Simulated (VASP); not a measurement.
Set up this calculation in VASP 6.6.1, as the native input.

```yaml
Task: relaxation of cell and atoms
Functional: revPBE
Potentials_or_basis: VASP PAW PBE potentials, release 64 (As)
Cutoff: 500 eV
k_mesh: 12 × 12 × 7
Occupations: fermi-dirac, width 0.1 eV
Spin: no spin polarisation
Dipole_correction: no
Further_INCAR_settings: ALGO = Normal; EDIFF = 1e-07; IBRION = 2; EDIFFG = -0.01; NSW = 80; ISIF = 3
```

The structure of As lies in POSCAR:

```
As
1.0
    2.9579811701      0.0000000000      0.0000000000
   -1.4789905850      2.5616868372      0.0000000000
    0.0000000000      0.0000000000      4.8303832507
As
2
Direct
    0.3333333333      0.6666666667      0.2500000000
    0.6666666667      0.3333333333      0.7500000000
```

This isn't the form of As at room conditions, which is rhombohedral.

One way to write it, as run:

INCAR

```
PREC = Accurate
ENCUT = 500
EDIFF = 1E-7
ISMEAR = -1
SIGMA = 0.1
LREAL = False
LASPH = True
NELM = 120
ALGO = Normal
ISIF = 3
LWAVE = False
LCHARG = False
GGA = RE
IBRION = 2
NSW = 80
EDIFFG = -0.01
GGA_COMPAT = False
NELMIN = 4
```

KPOINTS

```
Automatic mesh
0
Gamma
  12 12 7
```

Potentials or basis: VASP PAW PBE potentials, release 64 (As).

Launch:

```sh
$ cat potpaw_PBE.64/As/POTCAR > POTCAR
$ mpirun -np 1 vasp_std > vasp.out
```

Results of the run:

| Property | Result |
| --- | --- |
| Relaxed volume | 19.54 Å³/atom |
| Relaxed cell | a = 3.093 Å, b = 3.093 Å, c = 4.718 Å, α = 90.00°, β = 90.00°, γ = 120.00° |
| Space group after relaxing (to 0.1 Å) | P6_3/mmc (No. 194) |
| Energy gained by relaxing | 27.2 meV/atom |
| Ionic steps | 31 |
| Pressure after relaxing | 0.0 GPa |
| Band gap on the k mesh | zero (bands 5 and 6 overlap by 6.92 eV) |

Caveat: the PAW data sets were made with another functional, which shifts forces and pressure a little.

Run time: 6.5 min on 1 thread of AMD EPYC (Zen 3) (shared host), peak memory 0.15 GiB.
